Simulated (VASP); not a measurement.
Here is a VASP 6.6.1 calculation.

INCAR

```
  ALGO = Normal
  EDIFF = 1E-8
  ENCUT = 500
  GGA = PE
  GGA_COMPAT = F
  IBRION = 8
  ISIF = 2
  ISMEAR = 0
  LASPH = T
  LCHARG = F
  LEPSILON = T
  LREAL = F
  LWAVE = F
  NELM = 120
  NSW = 1
  PREC = Accurate
  SIGMA = 0.01
```

The input KPOINTS:

```
k-points
0
Gamma
  8 8 8
```

The input POSCAR:

```
Si
1.0
    0.0000000000      2.7350468813      2.7350468813
    2.7350468813      0.0000000000      2.7350468813
    2.7350468813      2.7350468813      0.0000000000
Si
2
Direct
    0.7500000000      0.7500000000      0.7500000000
    0.5000000000      0.5000000000      0.5000000000
```

Potentials or basis: VASP PAW PBE potentials, release 64 (Si).

Run with:

```sh
$ cat potpaw_PBE.64/Si/POTCAR > POTCAR
$ mpirun -np 1 vasp_std > vasp.out
```

(1) Predict the electronic dielectric tensor (diagonal).

(2) Estimate the Born charges (mean of the diagonal).

(3) Predict the highest phonon frequency at Γ.

Results:

(1) 14.15.

(2) Si +0.00 e.

(3) 503 cm⁻¹.

Timing: the PBE phonon run behind this took 2.1 min of wall time on one MPI rank of Intel Xeon 8481C. The host was shared, so the time is rough.
